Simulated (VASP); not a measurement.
Input of a VASP 6.6.1 run:

Contents of INCAR:

```
SYSTEM = Tl
PREC     = Accurate       ! precision mode
ENCUT    = 520            ! plane-wave cutoff, eV
EDIFF    = 1E-8           ! SCF threshold, eV
ISMEAR   = -1             ! smearing method
SIGMA    = 0.08           ! smearing width, eV
LREAL    = .False.        ! projectors in reciprocal space
LASPH    = .True.         ! aspherical terms in the spheres
NELM     = 60             ! most SCF steps
ALGO     = Normal         ! electronic algorithm
ISIF     = 2              ! what is computed and relaxed
LWAVE    = .False.        ! write WAVECAR
LCHARG   = .False.        ! write CHGCAR
GGA      = PE             ! functional
LEFG     = .True.       
NBANDS   = 12             ! bands
```

File KPOINTS:

```
Automatic mesh
0
Gamma
  14 14 14
  0 0 0
```

POSCAR

```
Tl
1.0
    0.0000000000      2.5223015249      2.5223015249
    2.5223015249      0.0000000000      2.5223015249
    2.5223015249      2.5223015249      0.0000000000
Tl
1
Direct
    0.0000000000      0.0000000000      0.0000000000
```

Potentials or basis: VASP PAW PBE potentials, release 64 (Tl_d).

Command:

```sh
$ cat potpaw_PBE.64/Tl_d/POTCAR > POTCAR
$ mpirun -np 1 vasp_std > vasp.out
```

Q: What does it give for the pressure?

A: -0.8 GPa.

Caveat: without QUAD_EFG the Cq values of the log hold for a quadrupole moment of 1 mb, not for the nuclei.

Run time: the VASP run behind this took 73 s (wall time) on one MPI rank of AMD EPYC 7R13. The host was shared with other jobs.
